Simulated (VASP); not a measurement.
# BAs (gw) (Imm2) in VASP: single point with PBEsol

Aim: the single point of BAs (gw) with PBEsol.

All numbers are computed with VASP 6.6.1; they aren't measurements. Logs are shortened: lines on timing, memory, paths and dates and some standing lists are left out, and cuts for length are marked.

### Step 1. The cell of the first run

It takes space group Imm2 (No. 44, orthorhombic). The conventional cell has a = 3.338 Å, b = 3.382 Å, c = 4.720 Å, α = 90.00°, β = 90.00°, γ = 90.00°. B (site symmetry mm2) has 4 As at 2.05 to 2.06 Å within 2.7 Å. Within 2.7 Å of As (site symmetry mm2) lie 4 B at 2.05 to 2.06 Å.

### Step 2. Single point, PBEsol

Input file INCAR:

```
SYSTEM = BAs
PREC = Accurate
ENCUT = 500
EDIFF = 1E-6
ISMEAR = 0
SIGMA = 0.01
LREAL = .False.
LASPH = .True.
NELM = 120
ALGO = Normal
ISIF = 2
LWAVE = .False.
LCHARG = .False.
GGA = PS
NBANDS = 11
GGA_COMPAT = .False.
```

Input file KPOINTS:

```
Automatic mesh
0
Gamma
  4 4 4
  0 0 0
```

Input file POSCAR:

```
BAs
1.0
    0.0157391921      2.3757699105      2.3600307184
    2.3757699105      0.0157391921      2.3600307184
    2.3915091027      2.3915091027      0.0000000001
B As
1 1
Direct
    0.0006691466      0.0006691466     -0.0006691466
    0.2493308534      0.2493308534      0.2506691466
```

Potentials or basis: VASP PAW PBE potentials, release 64 (B, As).

Started as:

```
$ cat potpaw_PBE.64/B/POTCAR potpaw_PBE.64/As/POTCAR > POTCAR
$ mpirun -np 1 vasp_std > vasp.out
```

OUTCAR:

```text
SYSTEM = BAs
   PREC = Accurate
   ENCUT = 500
   EDIFF = 1E-6
   ISMEAR = 0
   LREAL = .False.
   LASPH = .True.
   NELM = 120
   ISIF = 2
   GGA = PS

 ion  position               nearest neighbor table
   1  0.001  0.001  0.999-   2 2.05   2 2.05   2 2.06   2 2.06
   2  0.249  0.249  0.251-   1 2.05   1 2.05   1 2.06   1 2.06

  LATTYP: Found a body centered orthorhombic cell.
 ALAT       =     3.3375874496
 B/A-ratio  =     1.0133381248
 C/A-ratio  =     1.4142135623

  Lattice vectors:

 A1 = (   2.3757699106,   0.0157391922,  -2.3600307183)
 A2 = (  -2.3757699105,  -0.0157391921,  -2.3600307184)
 A3 = (   0.0157391921,   2.3757699105,   2.3600307184)

Analysis of symmetry for initial positions (statically):
=====================================================================
 Subroutine PRICEL returns:
 Original cell was already a primitive cell.

 Routine SETGRP: Setting up the symmetry group for a
 body centered orthorhombic supercell.

 Subroutine GETGRP returns: Found  4 space group operations
 (whereof  4 operations were pure point group operations)
 out of a pool of  8 trial point group operations.

The static configuration has the point symmetry C_2v.

Analysis of symmetry for dynamics (positions and initial velocities):
=====================================================================
 Subroutine PRICEL returns:
 Original cell was already a primitive cell.

 Routine SETGRP: Setting up the symmetry group for a
 body centered orthorhombic supercell.

 Subroutine GETGRP returns: Found  4 space group operations
 (whereof  4 operations were pure point group operations)
 out of a pool of  8 trial point group operations.

The dynamic configuration has the point symmetry C_2v.

 Subroutine INISYM returns: Found  4 space group operations
 (whereof  4 operations are pure point group operations),
 and found     1 'primitive' translations

----------------------------------------------------------------------------------------

                                     Primitive cell

  volume of cell :      26.6402

  direct lattice vectors                    reciprocal lattice vectors
     0.015739192  2.375769910  2.360030718    -0.211861649  0.211861649  0.211861649
     2.375769910  0.015739192  2.360030718     0.211861649 -0.211861649  0.211861649
     2.391509103  2.391509103  0.000000000     0.209073007  0.209073007 -0.211861649

  length of vectors
     3.348772220  3.348772220  3.382104608     0.366955140  0.366955140  0.363742221

  position of ions in fractional coordinates (direct lattice)
     0.000669147  0.000669147  0.999330853
     0.249330853  0.249330853  0.250669147

  ion indices of the primitive-cell ions
   primitive index   ion index
                 1           1
                 2           2

----------------------------------------------------------------------------------------

 KPOINTS: Automatic mesh

Automatic generation of k-mesh.
 Grid dimensions read from file:
 generate k-points for:    4    4    4

 Generating k-lattice:

  Cartesian coordinates                     Fractional coordinates (reciprocal lattice)
    -0.052965412  0.052965412  0.052965412     0.250000000  0.000000000  0.000000000
     0.052965412 -0.052965412  0.052965412     0.000000000  0.250000000  0.000000000
     0.052268252  0.052268252 -0.052965412     0.000000000  0.000000000  0.250000000

  Length of vectors
     0.091738785  0.091738785  0.090935555

  Shift w.r.t. Gamma in fractional coordinates (k-lattice)
     0.000000000  0.000000000  0.000000000

 Subroutine IBZKPT returns following result:
 ===========================================

 Found     18 irreducible k-points:

 Following reciprocal coordinates:
            Coordinates               Weight
  0.000000  0.000000  0.000000      1.000000
  0.250000 -0.000000 -0.000000      4.000000
  0.500000 -0.000000 -0.000000      2.000000
  0.250000  0.250000 -0.000000      2.000000
  0.500000  0.250000 -0.000000      4.000000
 -0.250000  0.250000  0.000000      2.000000
[... 10 lines left out ...]
  0.250000  0.250000  0.500000      2.000000
 -0.250000  0.250000  0.500000      2.000000
   k-points           NKPTS =     18   k-points in BZ     NKDIM =     18   number of bands    NBANDS=     11
   number of dos      NEDOS =    301   number of ions     NIONS =      2
   total plane-waves  NPLWV =  16128
   dimension x,y,z NGX =    24 NGY =   24 NGZ =   28
   dimension x,y,z NGXF=    48 NGYF=   48 NGZF=   56
   ions per type =               1   1
   NGX,Y,Z   is equivalent  to a cutoff of  11.91, 11.91, 13.76 a.u.
   NGXF,Y,Z  is equivalent  to a cutoff of  23.83, 23.83, 27.53 a.u.
 SYSTEM =  BAs
   PREC   = accura    normal or accurate (medium, high low for compatibility)
   ISTART =      0    job   : 0-new  1-cont  2-samecut
   ICHARG =      2    charge: 1-file 2-atom 10-const
   ISPIN  =      1    spin polarized calculation?
   LNONCOLLINEAR =      F non collinear calculations
   LSORBIT =      F    spin-orbit coupling
   LASPH  =      T    aspherical Exc in radial PAW
   ENCUT  =  500.0 eV  36.75 Ry    6.06 a.u.   6.11  6.11  6.17*2*pi/ulx,y,z
   NELM   =    120;   NELMIN=  2; NELMDL= -5     # of ELM steps
   EDIFF  = 0.1E-05   stopping-criterion for ELM
   LREAL  =      F    real-space projection
   EDIFFG = 0.1E-04   stopping-criterion for IOM
   NSW    =      0    number of steps for IOM
   IBRION =     -1    ionic relax: 0-MD 1-quasi-New 2-CG
   NFREE  =      0    steps in history (QN), initial steepest desc. (CG)
   ISIF   =      2    stress and relaxation
   ISYM   =      2    0-nonsym 1-usesym 2-fastsym
   POTIM  = 0.5000    time-step for ionic-motion
   TEBEG  =    0.0;   TEEND  =   0.0 temperature during run
   PSTRESS=    0.0 pullay stress
   NELECT =       8.0000    total number of electrons
   NUPDOWN=      -1.0000    fix difference up-down
   EMIN   =  10.00;   EMAX   =-10.00  energy-range for DOS
   EFERMI =   0.00;   METHOD = LEGACY
   ISMEAR =     0;   SIGMA  =   0.01  broadening in eV -4-tet -1-fermi 0-gaus
   EFERMI_NEDOS =   21; number of points for ismear=-14 and -15
   IALGO  =     38    algorithm
   IMIX   =      4    mixing-type and parameters
     AMIX     =   0.40;   BMIX     =  1.00
     AMIX_MAG =   1.60;   BMIX_MAG =  1.00
  volume/ion in A,a.u.               =      13.32        89.89
  Fermi-wavevector in a.u.,A,eV,Ry     =   1.096291  2.071689 16.352205  1.201853
  Thomas-Fermi vector in A             =   2.232630
   LORBIT       =      0    0 simple, 1 ext, 2 COOP (PROOUT), +10 PAW based schemes
   GGA     = PS    functional components
   LHFCALC =     F    Hartree Fock is set to
   AEXX    =    0.0000 exact exchange contribution
   IVDW    =     0    specifies the selected vdW correction
   LEPSILON=     F    determine dielectric tensor
   LRPA    =     F    only Hartree local field effects (RPA)
 non-spin polarized calculation
 Gauss-broadening in eV      SIGMA  =   0.01
  energy-cutoff  :      500.00
  volume of cell :       26.64
 maximum number of plane-waves:       692
   NGX = 13   NGY = 13   NGZ = 13

 number of electron       8.0000001 magnetization

 Free energy of the ion-electron system (eV)
  ---------------------------------------------------
  ext. energy  EPLUGINS =         0.00000000
  ---------------------------------------------------
  free energy    TOTEN  =       -12.00732881 eV

  energy without entropy =      -12.00732881  energy(sigma->0) =      -12.00732881

 E-fermi :   6.4431     XC(G=0): -10.8107

 val. band max:        6.3791656098   @ k =   0.0000   0.0000   0.0000
 cond. band min:       7.4176681167   @ k =   0.5000   0.5000  -0.0000
 fundamental gap:      1.0385025068
 Fermi energy:         6.4430560669

 k-point     1 :       0.0000    0.0000    0.0000
  band No.  band energies     occupation
      1      -9.3231      2.00000
      2       6.2589      2.00000
      3       6.3769      2.00000
      4       6.3792      2.00000
      5       9.5026      0.00000
      6       9.5446      0.00000
      7       9.7045      0.00000
      8      11.3271      0.00000
      9      15.7827      0.00000
     10      19.2463      0.00000
     11      19.4262      0.00000

 k-point     2 :       0.2500   -0.0000   -0.0000
  band No.  band energies     occupation
      1      -8.2838      2.00000
      2       1.3419      2.00000
      3       5.0537      2.00000
      4       5.1696      2.00000
      5       9.3889      0.00000
      6      10.9163      0.00000
      7      11.0324      0.00000
      8      14.3523      0.00000
      9      17.3904      0.00000
     10      17.5045      0.00000
     11      17.6033      0.00000

 k-point     3 :       0.5000   -0.0000   -0.0000
  band No.  band energies     occupation
      1      -6.3032      2.00000
      2      -2.6710      2.00000
      3       4.3616      2.00000
      4       4.4757      2.00000
      5       9.0196      0.00000
      6      10.9652      0.00000
      7      11.1054      0.00000
      8      15.0255      0.00000
      9      19.0814      0.00000
     10      20.9236      0.00000
     11      21.1279      0.00000

 k-point     4 :       0.2500    0.2500   -0.0000
  band No.  band energies     occupation
      1      -7.9321      2.00000
      2       2.2677      2.00000
      3       3.4081      2.00000
      4       3.6030      2.00000
      5       7.8307      0.00000
      6      10.7871      0.00000
      7      13.8045      0.00000
      8      13.8505      0.00000
      9      16.8018      0.00000
     10      20.2519      0.00000
     11      20.7743      0.00000
[... 155 lines left out ...]
 k-point    16 :       0.5000    0.0000    0.5000
  band No.  band energies     occupation
      1      -5.0232      2.00000
      2      -2.3508      2.00000
      3       2.1417      2.00000
      4       2.1532      2.00000
      5       7.6366      0.00000
      6       7.6500      0.00000
      7      17.8210      0.00000
      8      17.9390      0.00000
      9      19.3214      0.00000
     10      23.7711      0.00000
     11      24.3054      0.00000

 k-point    17 :       0.2500    0.2500    0.5000
  band No.  band energies     occupation
      1      -6.7827      2.00000
      2      -0.3783      2.00000
      3       1.0740      2.00000
      4       4.3303      2.00000
      5       9.8575      0.00000
      6      12.5417      0.00000
      7      13.4152      0.00000
      8      13.9334      0.00000
      9      16.7408      0.00000
     10      18.2466      0.00000
     11      22.0134      0.00000

 k-point    18 :      -0.2500    0.2500    0.5000
  band No.  band energies     occupation
      1      -4.8405      2.00000
      2      -1.8327      2.00000
      3       0.6313      2.00000
      4       0.9273      2.00000
      5      11.5502      0.00000
      6      12.4281      0.00000
      7      13.1107      0.00000
      8      13.5584      0.00000
      9      18.6628      0.00000
     10      21.9565      0.00000
     11      22.0471      0.00000

------------------------ aborting loop because EDIFF is reached ----------------------------------------

  FORCE on cell =-STRESS in cart. coord.  units (eV):
  Direction    XX          YY          ZZ          XY          YZ          ZX
  --------------------------------------------------------------------------------------
  -------------------------------------------------------------------------------------
  Total        0.6069383      0.6069383      0.8217518     -0.3303632     -0.0000000     -0.0000000
  in kB       36.5020918     36.5020918     49.4212699    -19.8684919     -0.0000000     -0.0000000
  external PRESSURE =      40.8084845 kB  Pullay stress =       0.0000000 kB

 VOLUME and BASIS-vectors are now :
 -----------------------------------------------------------------------------
  energy-cutoff  :      500.00
  volume of cell :       26.64
      direct lattice vectors                 reciprocal lattice vectors
     0.015739192  2.375769910  2.360030718    -0.211861649  0.211861649  0.211861649
     2.375769910  0.015739192  2.360030718     0.211861649 -0.211861649  0.211861649
     2.391509103  2.391509103  0.000000000     0.209073007  0.209073007 -0.211861649

 POSITION                                       TOTAL-FORCE (eV/Angst)
 -----------------------------------------------------------------------------------
      2.39151      2.39151      0.00316         0.000000      0.000000     -0.003297
      1.19575      1.19575      1.17686        -0.000000     -0.000000      0.003297
 -----------------------------------------------------------------------------------
    total drift:                                0.000000      0.000000     -0.000176

  FREE ENERGIE OF THE ION-ELECTRON SYSTEM (eV)
  ---------------------------------------------------
  free  energy   TOTEN  =       -12.0073288050 eV

  energy  without entropy=      -12.0073288050  energy(sigma->0) =      -12.00732881
```

Wall time 7.7 s (1 thread of Intel Xeon 8259CL, shared host); peak memory 0.14 GiB.

Results:

| Quantity | Value |
| --- | --- |
| Free energy | -12.0073 eV |
| Pressure | 4.1 GPa |
| Largest force | 0.003 eV/Å |
| Band gap on the k mesh | 1.04 eV, indirect (least direct gap 3.12 eV) |

Forces in eV/Å, atoms in the order of the input:
```
B    0.000  0.000 -0.003
As   0.000  0.000  0.003
```

Stress tensor (GPa, compression positive):
```
 3.65 -1.99  0.00
-1.99  3.65  0.00
 0.00  0.00  4.94
```

Caveat: the k points lie up to 0.58 Å⁻¹ apart; the PAW data sets were made with another functional, which shifts forces and pressure a little.
